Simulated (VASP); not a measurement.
Input of a VASP 6.6.1 run:

The input INCAR:

```
PREC     = Accurate       # precision mode
ENCUT    = 520            # plane-wave cutoff, eV
EDIFF    = 1E-6           # SCF threshold, eV
ISMEAR   = -1             # smearing method
SIGMA    = 0.05           # smearing width, eV
LREAL    = Auto         
LASPH    = T              # aspherical terms in the spheres
NELM     = 200            # most SCF steps
ALGO     = Normal         # electronic algorithm
ISIF     = 2              # what is computed and relaxed
LWAVE    = F              # write WAVECAR
LCHARG   = F              # write CHGCAR
ISPIN    = 2              # spin polarisation
MAGMOM   = 0 0 0 0 0 0 0 0.143 0.143 0.143 0 0 0 0 0 0 0 0.143 0 0 0 0 0 0 0 0 0 0 0 0.143 0 0 0 0 0 0.143 0 0 0 0 0.143 # initial moments
LORBIT   = 11             # projections on sites
LMAXMIX  = 4              # l up to which the mixer works
GGA      = PS             # functional
NBANDS   = 185            # bands
NELECT   = 309.0        
ISYM     = -1           
GGA_COMPAT= F
```

Contents of KPOINTS:

```
explicit points
1
Reciprocal
  0.25000000   0.25000000   0.25000000 1
```

Contents of POSCAR:

```
K8Ta8O25
1.0
    7.9708780000      0.0000000000      0.0000000000
    0.0000000000      7.9708780000      0.0000000000
    0.0000000000      0.0000000000      7.9708780000
K Ta O
8 8 25
Direct
    0.9981860000      0.0017480000      0.9994000000
    0.9879150000      0.9941620000      0.4982970000
    0.9983430000      0.5046740000      0.9986520000
    0.9887620000      0.5116710000      0.4992850000
    0.5082740000      0.0013230000      0.9993470000
    0.5178500000      0.9943560000      0.4987250000
    0.5085020000      0.5042910000      0.9985960000
    0.5187250000      0.5118940000      0.4997040000
    0.2520860000      0.2559370000      0.2432790000
    0.2545330000      0.2501410000      0.7548190000
    0.2540150000      0.7505010000      0.2495840000
    0.2525130000      0.7555190000      0.7484320000
    0.7517770000      0.2529810000      0.2493440000
    0.7548490000      0.2530140000      0.7484840000
    0.7539810000      0.7528150000      0.2477660000
    0.7525370000      0.7531820000      0.7501030000
    0.2534230000      0.2528970000      0.9990480000
    0.2521360000      0.1629710000      0.4963530000
    0.2532990000      0.7531000000      0.9990690000
    0.2535030000      0.7529240000      0.4990460000
    0.7533130000      0.2530880000      0.9991210000
    0.7534500000      0.2529850000      0.4990700000
    0.7534920000      0.7529620000      0.9990540000
    0.7532840000      0.7530840000      0.4991030000
    0.0060880000      0.2537720000      0.2523330000
    0.0058630000      0.2522430000      0.7454740000
    0.0033030000      0.7526090000      0.2496220000
    0.0029790000      0.7536700000      0.7481100000
    0.5009050000      0.2538480000      0.2528230000
    0.5006140000      0.2522920000      0.7457210000
    0.5037590000      0.7523630000      0.2498600000
    0.5035020000      0.7534540000      0.7487300000
    0.2541040000      0.9994220000      0.2275480000
    0.2536210000      0.0002130000      0.7681190000
    0.2530900000      0.5058230000      0.2298340000
    0.2526630000      0.5065810000      0.7706940000
    0.7534350000      0.0037110000      0.2483650000
    0.7532630000      0.0036140000      0.7497940000
    0.7534970000      0.5023960000      0.2484480000
    0.7532670000      0.5023710000      0.7497050000
    0.2544570000      0.3432210000      0.5017900000
```

Potentials or basis: VASP PAW PBE potentials, release 64 (K_sv, Ta_pv, O).

Command:

```console
$ cat potpaw_PBE.64/K_sv/POTCAR potpaw_PBE.64/Ta_pv/POTCAR potpaw_PBE.64/O/POTCAR > POTCAR
$ mpirun -np 1 vasp_std > vasp.out
```

Predict the net moment.

-0.80 μB per cell.

Predict the largest force.

0.286 eV/Å.

What does it give for the site moments?

K +0.00; Ta +0.01, +0.02, +0.00 (each value once); O -0.03, -0.19, -0.01, -0.00, -0.16, -0.02 (each value once) μB.

Forces on the atoms (eV/Å):
```
K    0.056 -0.003  0.008
K    0.038 -0.005 -0.007
K    0.049  0.001 -0.007
K    0.038 -0.003  0.010
K   -0.051  0.003  0.005
K   -0.033 -0.001 -0.009
K   -0.057  0.012 -0.007
K   -0.032 -0.001  0.005
Ta   0.023 -0.139 -0.096
Ta  -0.021  0.133  0.093
Ta  -0.007  0.170 -0.225
Ta   0.006 -0.169  0.230
Ta   0.023  0.006 -0.009
Ta  -0.029 -0.010  0.018
Ta  -0.018 -0.009 -0.012
Ta   0.019  0.002  0.020
O   -0.001  0.003  0.006
O    0.037 -0.204 -0.005
O    0.001 -0.001 -0.005
O   -0.002  0.000  0.004
O    0.001 -0.001 -0.011
O   -0.001  0.000  0.006
O   -0.002  0.002  0.006
O    0.002 -0.001 -0.009
O   -0.095  0.010  0.014
O   -0.077 -0.006 -0.022
O   -0.109 -0.004  0.020
O   -0.108  0.011 -0.009
O    0.065  0.006  0.019
O    0.107 -0.007 -0.015
O    0.117 -0.009  0.008
O    0.091  0.005 -0.023
O   -0.016  0.006  0.059
O   -0.008  0.012 -0.039
O    0.009 -0.021  0.041
O    0.018  0.005 -0.058
O   -0.003 -0.023 -0.002
O   -0.002 -0.012 -0.001
O   -0.001  0.028  0.000
O    0.004  0.011  0.000
O   -0.032  0.206  0.000
```

Caveat: the cell carries a net charge on a neutralising background, which shifts energy and pressure; the PAW data sets were made with another functional, which shifts forces and pressure a little.

Run time: the PBEsol single point behind this (41 atoms in its input) took 7.5 min of wall time on one MPI rank of AMD EPYC 7R43 (Zen 3). The host was shared with other jobs, which can slow a run.
